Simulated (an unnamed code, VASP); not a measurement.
## BRu4 in VASP and in the unnamed code

```xyz
5
Lattice="-2.5913 2.5913 2.5913 2.5913 -2.5913 2.5913 2.5913 2.5913 -2.5913" Properties=species:S:1:pos:R:3 pbc="T T T"
B     0.0000    0.0000    0.0000
Ru    1.2956    1.2956    1.2956
Ru    1.2956    1.2956   -1.2956
Ru    1.2956   -1.2956    1.2956
Ru   -1.2956    1.2956    1.2956
```

Alike in both runs: functional PBE; k mesh 10 × 10 × 10; occupations gaussian, width 0.1 eV; no spin polarisation.

The unnamed code relaxed the structure, and its values are those at the end. VASP's run is a single point on that final structure, the one shown.

```csv
,VASP,unnamed code
version,VASP 6.6.1,unnamed code
potentials or method,"VASP PAW PBE potentials, release 64 (B, Ru_pv)","scalar-relativistic, plane waves, PAW"
plane-wave cutoff (eV),520,420
valence electrons in the cell,59,67
```

The unnamed code gave:

```
gap on the k mesh at the Fermi level (eV) : none
pressure (GPa)                            : 0.0
```

**Question.** Estimate VASP's values.

**Answer.** gap on the k mesh at the Fermi level (eV): none; pressure (GPa): -0.1.

A gap of «none» marks a metal or a gap that the smearing closes. VASP's potentials hold 59 valence electrons a cell and the unnamed code's 67, so a difference there can come from the potentials and not from the codes.

How long it took:

- unnamed code: 31 s of wall time on 1 thread of an Intel Xeon at 2.7 GHz, started by `dft run input.yaml --threads 1 --pin off --max-ram 2560MiB --backend cpu --events-out ev --progress --plain --runs-dir out`.

Each run was timed once on a shared host, so it is rough. The unnamed code's time covers its whole relaxation, of 4 steps. The unnamed code was a development build. These times show the scale of the cost.
